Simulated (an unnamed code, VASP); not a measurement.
# One calculation of C, two programs

```
C
1.0
     0.00000    1.74452    1.78805
     1.74452    0.00000    1.78805
     1.74452    1.74452    0.00000
C
2
Direct
  0.00000 0.00000 0.00000
  0.25000 0.25000 0.25000
```

Change from the starting cell: epitaxial_xy strain -2.0%.

Alike in both runs: task single point; functional HSE06; k mesh 8 × 8 × 8; no spin polarisation.

```csv
,VASP,unnamed code
version,VASP 6.6.1,unnamed code
potentials or method,"VASP PAW PBE potentials, release 64 (C)","plane waves, PAW"
plane-wave cutoff (eV),520,420
occupations,"gaussian, width 0.01 eV",fixed
valence electrons in the cell,8,8
```

VASP gave:

```
gap on the k mesh at the Fermi level (eV)                     : 5.04
pressure (GPa)                                                : 12.6
traceless stress, the component that is largest in VASP (GPa) : -17.25
```

Question: Which values does the unnamed code return?

Answer: gap on the k mesh at the Fermi level (eV): 5.05; pressure (GPa): 11.5; traceless stress, the component that is largest in VASP (GPa): -17.27.

The unnamed code's warnings: stress exchange threshold loose, stress scf threshold loose.

Run times:

|  | VASP | unnamed code |
| --- | --- | --- |
| wall time | not given | 20 s |
| run on | 1 core | 2 threads |
| processor | Intel Xeon 6975P-C (Granite Rapids) | AMD EPYC 7R13 (Zen 3) |
| GPUs | none | 1 NVIDIA H100 GPU |
| launch command | `mpirun -np 1 vasp_std > vasp.out` | not recorded |

Each run was timed once on a shared host, so it is rough. A time includes anything else that the run computed. The unnamed code was a development build. These times show the scale of the cost.
